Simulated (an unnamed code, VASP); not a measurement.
## Ta6HN6: VASP beside the unnamed code

Contents of INCAR:

```
SYSTEM = Ta6HN6
ALGO     = Normal         ! electronic algorithm
DIPOL    = 0.5 0.5 0.471
EDIFF    = 1E-7           ! SCF threshold, eV
ENCUT    = 520            ! plane-wave cutoff, eV
GGA      = PE             ! functional
IDIPOL   = 3            
ISIF     = 2              ! what is computed and relaxed
ISMEAR   = 0              ! smearing method
IVDW     = 12             ! dispersion correction
LASPH    = .True.         ! aspherical terms in the spheres
LCHARG   = .False.        ! write CHGCAR
LDIPOL   = .True.       
LREAL    = Auto         
LWAVE    = .False.        ! write WAVECAR
NBANDS   = 116            ! bands
NELM     = 80             ! most SCF steps
PREC     = Accurate       ! precision mode
SIGMA    = 0.1            ! smearing width, eV
```

Contents of KPOINTS:

```
k-points
0
Gamma
  3 3 1
  0 0 0
```

POSCAR

```
Ta6HN6
1.0
    5.7615861975      0.0000000000      0.0000000000
    0.0000000000      5.8570264689      0.0000000000
    0.0000000000      0.0000000000     24.0217226648
N Ta H
12 12 2
Direct
    0.0000000000      0.7500000000      0.3330319025
    0.0000000000      0.2500000000      0.3330319025
    0.5000000000      0.7500000000      0.3330319025
    0.5000000000      0.2500000000      0.3330319025
    0.0000000000      0.5000000000      0.4386099617
    0.0000000000      0.0000000000      0.4386099617
    0.5000000000      0.5000000000      0.4386099617
    0.5000000000      0.0000000000      0.4386099617
   -0.0010216187      0.2501058064      0.5456420542
   -0.0010116060      0.7474210937      0.5455143015
    0.5000808771      0.2501054070      0.5459760282
    0.5022339681      0.7508784282      0.5457891831
    0.2500000000      0.0000000000      0.3682245889
    0.2500000000      0.5000000000      0.3682245889
    0.7500000000      0.0000000000      0.3682245889
    0.7500000000      0.5000000000      0.3682245889
    0.2504925896      0.7498008471      0.4748396118
    0.2497431560      0.2500936697      0.4750363551
    0.7498561713      0.7502045073      0.4753088333
    0.7500055151      0.2498053291      0.4751390407
    0.2492783762      0.5004973895      0.5787354660
    0.2491810952     -0.0015760949      0.5802814411
    0.7488807252      0.4962398280      0.5818791485
    0.7557516494      0.0029923908      0.5832367254
   -0.2636269326      0.2537265294      0.6353298710
    0.0094461959     -0.0217915801      0.6353024970
```

Input for the unnamed code:

```yaml
crystal:
  lattice:
    - [5.7615861975, 0.0, 0.0]
    - [0.0, 5.8570264689, 0.0]
    - [0.0, 0.0, 24.0217226648]
  atoms:
    - { symbol: "N", position: [0.0, 0.75, 0.3330319025] }
    - { symbol: "N", position: [0.0, 0.25, 0.3330319025] }
    - { symbol: "N", position: [0.5, 0.75, 0.3330319025] }
    - { symbol: "N", position: [0.5, 0.25, 0.3330319025] }
    - { symbol: Ta, position: [0.25, 0.0, 0.3682245889] }
    - { symbol: Ta, position: [0.25, 0.5, 0.3682245889] }
    - { symbol: Ta, position: [0.75, 0.0, 0.3682245889] }
    - { symbol: Ta, position: [0.75, 0.5, 0.3682245889] }
    - { symbol: "N", position: [0.0, 0.5, 0.4386099617] }
    - { symbol: "N", position: [0.0, 0.0, 0.4386099617] }
    - { symbol: "N", position: [0.5, 0.5, 0.4386099617] }
    - { symbol: "N", position: [0.5, 0.0, 0.4386099617] }
    - { symbol: Ta, position: [0.2504925896, 0.7498008471, 0.4748396118] }
    - { symbol: Ta, position: [0.249743156, 0.2500936697, 0.4750363551] }
    - { symbol: Ta, position: [0.7498561713, 0.7502045073, 0.4753088333] }
    - { symbol: Ta, position: [0.7500055151, 0.2498053291, 0.4751390407] }
    - { symbol: "N", position: [-0.0010216187, 0.2501058064, 0.5456420542] }
    - { symbol: "N", position: [-0.001011606, 0.7474210937, 0.5455143015] }
    - { symbol: "N", position: [0.5000808771, 0.250105407, 0.5459760282] }
    - { symbol: "N", position: [0.5022339681, 0.7508784282, 0.5457891831] }
    - { symbol: Ta, position: [0.2492783762, 0.5004973895, 0.578735466] }
    - { symbol: Ta, position: [0.2491810952, -0.0015760949, 0.5802814411] }
    - { symbol: Ta, position: [0.7488807252, 0.496239828, 0.5818791485] }
    - { symbol: Ta, position: [0.7557516494, 0.0029923908, 0.5832367254] }
    - { symbol: H, position: [-0.2636269326, 0.2537265294, 0.635329871] }
    - { symbol: H, position: [0.0094461959, -0.0217915801, 0.635302497] }
basis:
  ecutwfc: 420
kpoints:
  mp_grid: { grid: [3, 3, 1] }
hamiltonian:
  xc: pbe
  dispersion: d3bj
scf:
  occupations: { method: gaussian, width: 0.1 }
output:
  forces: true
  eigenvalues: true
  write_density: true
  volumetric_format: npy
efield:
  axis: 3
  dipole_correction: true
  ramp_width: 0.04
```

Alike in both runs: task single point; functional PBE; dispersion D3(BJ); k mesh 3 × 3 × 1; occupations gaussian, width 0.1 eV; no spin polarisation.

```csv
,VASP,unnamed code
version,VASP 6.6.1,unnamed code
potentials or method,"VASP PAW PBE potentials, release 64 (N, Ta_pv, H)","scalar-relativistic, plane waves, PAW"
plane-wave cutoff (eV),520,420
valence electrons in the cell,194,218
```

The unnamed code gave:

| Item | Value |
| --- | --- |
| gap on the k mesh at the Fermi level (eV) | none |
| rms of the force components (eV/Å) | 1.002 |

Question: What did VASP give for the same quantities?

Answer: gap on the k mesh at the Fermi level (eV): none; rms of the force components (eV/Å): 0.995.

A gap of «none» marks a metal or a gap that the smearing closes. VASP's potentials hold 194 valence electrons a cell and the unnamed code's 218, so a difference there can come from the potentials and not from the codes.

The k mesh is coarse, so the values compare programs but aren't converged. Spin-orbit coupling is off throughout.

Cost of the runs:

|  | VASP | unnamed code |
| --- | --- | --- |
| wall time | not given | 20 s |
| run on | 1 core | 4 threads |
| processor | Intel Xeon 8259CL | Arm Neoverse V2 |
| launch command | `mpirun -np 1 vasp_std > vasp.out` | `dft run input.yaml --threads 4 --pin off --max-ram 10240MiB --backend cpu --events-out ev --progress --plain --runs-dir out` |

Each time is that of a single run on a shared host, so it is rough. A time includes anything else that the run computed. The unnamed code was a development build. These times show the scale of the cost.
